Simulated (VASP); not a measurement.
Write the native input for VASP 6.6.1 that does the following.

| Property | Result |
| --- | --- |
| Task | relaxation of cell and atoms |
| Functional | PBE |
| Potentials or basis | VASP PAW PBE potentials, release 64 (Si, Ru_pv, Ir) |
| Cutoff | 500 eV |
| k mesh | 5 × 5 × 3 |
| Occupations | gaussian, width 0.2 eV |
| Spin | no spin polarisation |
| Dipole correction | no |
| Further INCAR settings | ALGO = Normal; EDIFF = 1e-07; IBRION = 2; EDIFFG = -0.08; NSW = 36; ISIF = 3 |

The structure of Si3IrRu lies in POSCAR:

```
Si3IrRu
1.0
    3.3833649700      0.0000000000      0.0000000000
    0.0000000000      3.3833649700      0.0000000000
    0.0000000000      0.0000000000      7.2916444300
Si Ru Ir
3 1 1
Direct
    0.0000000000      0.0000000000      0.2270658700
    0.0000000000      0.0000000000      0.7729341300
    0.0000000000      0.0000000000      0.5000000000
    0.5000000000      0.5000000000      0.0000000000
    0.5000000000      0.5000000000      0.5000000000
```

The cell was generated, and may not be a known phase.

These files were run (other wordings do the same):

INCAR

```
SYSTEM = Si3IrRu
PREC = Accurate
ENCUT = 500
EDIFF = 1E-7
ISMEAR = 0
SIGMA = 0.2
LREAL = .FALSE.
LASPH = .TRUE.
NELM = 120
ALGO = Normal
ISIF = 3
LWAVE = .FALSE.
LCHARG = .FALSE.
GGA = PE
IBRION = 2
NSW = 36
EDIFFG = -0.08
GGA_COMPAT = .FALSE.
NELMIN = 4
```

KPOINTS

```
Automatic mesh
0
G
  5 5 3
  0 0 0
```

Potentials or basis: VASP PAW PBE potentials, release 64 (Si, Ru_pv, Ir).

Launch:

```sh
$ cat potpaw_PBE.64/Si/POTCAR potpaw_PBE.64/Ru_pv/POTCAR potpaw_PBE.64/Ir/POTCAR > POTCAR
$ mpirun -np 1 vasp_std > vasp.out
```

Results of the run:

The relaxed volume is 15.69 Å³/atom and the relaxed cell is a = 3.263 Å, b = 3.263 Å, c = 7.369 Å, α = 90.00°, β = 90.00°, γ = 90.00°. The space group after relaxing (to 0.1 Å) is P4/mmm (No. 123). The energy gained by relaxing is 607.4 meV/atom, the ionic steps are 9 and the pressure after relaxing is 0.1 GPa. The largest force after relaxing is 0.057 eV/Å and the band gap on the k mesh is zero (an odd number of electrons rules out a gap without spin polarisation).

Caveat: the k points lie up to 0.39 Å⁻¹ apart in the final cell, too coarse for converged energies and pressures of a metal; spin-orbit coupling is left out, which moves the levels of the heavy elements; an odd number of electrons without spin polarisation forces a metal; a magnetic or distorted state may lie lower; the relaxation stopped at a loose force limit of 0.08 eV/Å, so its end isn't a converged minimum.

It took 3.4 min on 1 thread of Intel Xeon 8481C, on a shared host, peak memory 0.22 GiB.
